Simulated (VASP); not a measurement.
A run of VASP 6.6.1 is set up as follows.

Contents of INCAR:

```
ALGO = Normal
EDIFF = 1E-6
ENCUT = 650
GGA = PS
GGA_COMPAT = False
ISIF = 2
ISMEAR = -1
LASPH = True
LCHARG = False
LREAL = Auto
LWAVE = False
NBANDS = 350
NELM = 120
PREC = Accurate
SIGMA = 0.05
```

KPOINTS

```
k-points
0
Gamma
  1 1 1
```

File POSCAR:

```
LiAl47O71
1.0
    9.5478620000      0.0000000000      0.0000000000
   -4.7739310000      8.2686910000      0.0000000000
    0.0000000000      0.0000000000     13.0135760000
Al O Li
47 71 1
Direct
    0.3344360000      0.1693540000      0.1871370000
    0.3339160000      0.6679000000      0.1865400000
    0.8339220000      0.1682030000      0.1894270000
    0.8333380000      0.6679140000      0.1911720000
    0.1662830000      0.3328330000      0.0205070000
    0.1787890000      0.8482830000      0.0286400000
[... 111 lines left out ...]
    0.6660270000      0.9859260000      0.9172730000
    0.4994550000      0.5006740000      0.3650390000
```

Potentials or basis: VASP PAW PBE potentials, release 64 (Al, O, Li_sv).

Run with:

```console
$ cat potpaw_PBE.64/Al/POTCAR potpaw_PBE.64/O/POTCAR potpaw_PBE.64/Li_sv/POTCAR > POTCAR
$ mpirun -np 1 vasp_gam > vasp.out
```

**Question.** What does it give for the pressure?

**Answer.** 1.0 GPa.

**Question.** Estimate the band gap on the k mesh.

**Answer.** 2.82 eV.

**Question.** Estimate the largest force.

**Answer.** 0.036 eV/Å.

Stress tensor (GPa, compression positive):
```
 1.32  0.01 -0.41
 0.01  1.30  0.32
-0.41  0.32  0.53
```

Caveat: the k points lie up to 0.76 Å⁻¹ apart; the PAW data sets were made with another functional, which shifts forces and pressure a little.

Timing: the PBEsol single point behind this (119 atoms in its input) took 34 min of wall time on one MPI rank of Intel Xeon 8259CL. The host was shared with other jobs, which can slow a run.
